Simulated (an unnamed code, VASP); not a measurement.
# SiO2 in VASP and in the unnamed code

Contents of INCAR:

```
PREC = Accurate
ENCUT = 1340
EDIFF = 1E-6
ISMEAR = 0
SIGMA = 0.05
LREAL = F
LASPH = T
NELM = 120
ALGO = Normal
ISIF = 2
LWAVE = F
LCHARG = F
GGA = CA
NBANDS = 25
GGA_COMPAT = F
```

Contents of KPOINTS:

```
Automatic mesh
0
Gamma
  6 6 10
```

POSCAR

```
SiO2
1.0
    3.9518834979      0.0000000000      0.0000000000
    0.0000000000      3.9518834979      0.0000000000
    0.0000000000      0.0000000000      3.0362320915
Si O
2 4
Direct
    0.5000000000      0.5000000000      0.5000000000
    0.0000000000      0.0000000000      0.0000000000
    0.6944252994      0.6944252994      0.0000000000
    0.1944252994      0.8055747006      0.5000000000
    0.3055747006      0.3055747006      0.0000000000
    0.8055747006      0.1944252994      0.5000000000
```

Input for the unnamed code:

```yaml
crystal:
  lattice:
    - [3.9518834979, 0.0, 0.0]
    - [0.0, 3.9518834979, 0.0]
    - [0.0, 0.0, 3.0362320915]
  atoms:
    - { symbol: Si, position: [0.5, 0.5, 0.5] }
    - { symbol: Si, position: [0.0, 0.0, 0.0] }
    - { symbol: O, position: [0.6944252994, 0.6944252994, 0.0] }
    - { symbol: O, position: [0.1944252994, 0.8055747006, 0.5] }
    - { symbol: O, position: [0.3055747006, 0.3055747006, 0.0] }
    - { symbol: O, position: [0.8055747006, 0.1944252994, 0.5] }
basis:
  ecutwfc: 520.0
kpoints:
  mp_grid: { grid: [6, 6, 10] }
hamiltonian:
  xc: lda
  pseudopotentials: { kind: paw, paw: { folder: soft_1 } }
scf:
  occupations: { method: gaussian, width: 0.05 }
output:
  forces: true
  stress: true
  eigenvalues: true
  write_density: true
  write_potential: true
  elf: true
  volumetric_format: npy
```

Alike in both runs: task single point; functional LDA; k mesh 6 × 6 × 10; occupations gaussian, width 0.05 eV; no spin polarisation.

|  | VASP | unnamed code |
| --- | --- | --- |
| version | VASP 6.6.1 | unnamed code |
| potentials or method | VASP PAW LDA potentials, release 64 (Si, O_h) | scalar-relativistic, plane waves, PAW |
| plane-wave cutoff (eV) | 1340 | 520 |
| valence electrons in the cell | 32 | 32 |

The unnamed code gave:

| Quantity | Value |
| --- | --- |
| gap on the k mesh at the Fermi level (eV) | 4.58 |
| least direct gap on the mesh (eV) | 4.58 |
| pressure (GPa) | -10.2 |
| traceless stress, the component that is largest in VASP (GPa) | -44.05 |
| rms of the force components (eV/Å) | 0.378 |

Question: Estimate VASP's values.

Answer: gap on the k mesh at the Fermi level (eV): 4.55; least direct gap on the mesh (eV): 4.55; pressure (GPa): -9.7; traceless stress, the component that is largest in VASP (GPa): -44.10; rms of the force components (eV/Å): 0.366.

The unnamed code warns that its potentials were made for another functional, while VASP's fit it. LDA's correlation is that of Perdew and Zunger in VASP and of Perdew and Wang (1992) in the unnamed code. Atom by atom the forces differ by 0.011 eV/Å (rms over components).

Time and hardware:

- unnamed code: 6 s of wall time on 2 threads of an Arm Neoverse N1, started by `dft run input.yaml --threads 2 --pin off --max-ram 4096MiB --backend cpu --events-out ev --progress --plain --runs-dir out`.

Each run was timed once on a host shared with other jobs, which can slow it. A time includes anything else that the run computed. The unnamed code was a development build.
